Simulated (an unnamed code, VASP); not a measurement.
# One calculation of Ta5C, two programs

```xyz
6
Lattice="2.9508 0.0000 0.0000 -1.4754 2.5554 0.0000 0.0000 0.0000 13.1134" Properties=species:S:1:pos:R:3 pbc="T T T"
Ta    0.0000    1.7036    7.9960
Ta    0.0000    0.0000   10.5693
Ta    0.0000    1.7036    0.0000
Ta    0.0000    0.0000    2.5441
Ta    0.0000    1.7036    5.1174
C     0.0000    0.0000    6.5567
```

Change from the starting cell: species swapped into the TmMg5 type (P3m1, No. 156).

Alike in both runs: functional PBE; k mesh 12 × 12 × 4; occupations gaussian, width 0.1 eV; no spin polarisation.

The unnamed code relaxed the structure, and its values are those at the end. VASP's run is a single point on that final structure, the one shown.

|  | VASP | unnamed code |
| --- | --- | --- |
| version | VASP 6.6.1 | unnamed code |
| potentials or method | VASP PAW PBE potentials, release 64 (Ta_pv, C) | scalar-relativistic, plane waves, PAW |
| plane-wave cutoff (eV) | 520 | 420 |
| valence electrons in the cell | 59 | 69 |

```csv
,VASP,unnamed code,unnamed code less VASP
gap on the k mesh at the Fermi level (eV),none,none,-
pressure (GPa),0.2,0.0,-0.18
rms of the force components (eV/Å),0.010,0.000,-0.0104
```

A gap of «none» marks a metal or a gap that the smearing closes. VASP's potentials hold 59 valence electrons a cell and the unnamed code's 69, so a difference there can come from the potentials and not from the codes.

Spin-orbit coupling is off throughout.

Time and hardware:

|  | unnamed code | VASP |
| --- | --- | --- |
| wall time | 222 s | not given |
| run on | 1 thread | 1 core |
| processor | Intel Xeon at 2.5 GHz (Skylake/Cascade Lake) | Intel Xeon Platinum 8488C (Sapphire Rapids) |
| launch command | `dft run input.yaml --threads 1 --pin off --max-ram 2560MiB --backend cpu --events-out ev --progress --plain --runs-dir out` | `mpirun -np 1 vasp_std > vasp.out` |

Each time is that of a single run on a shared host, so it is rough. The unnamed code's time covers its whole relaxation, of 6 steps. The unnamed code was a development build.
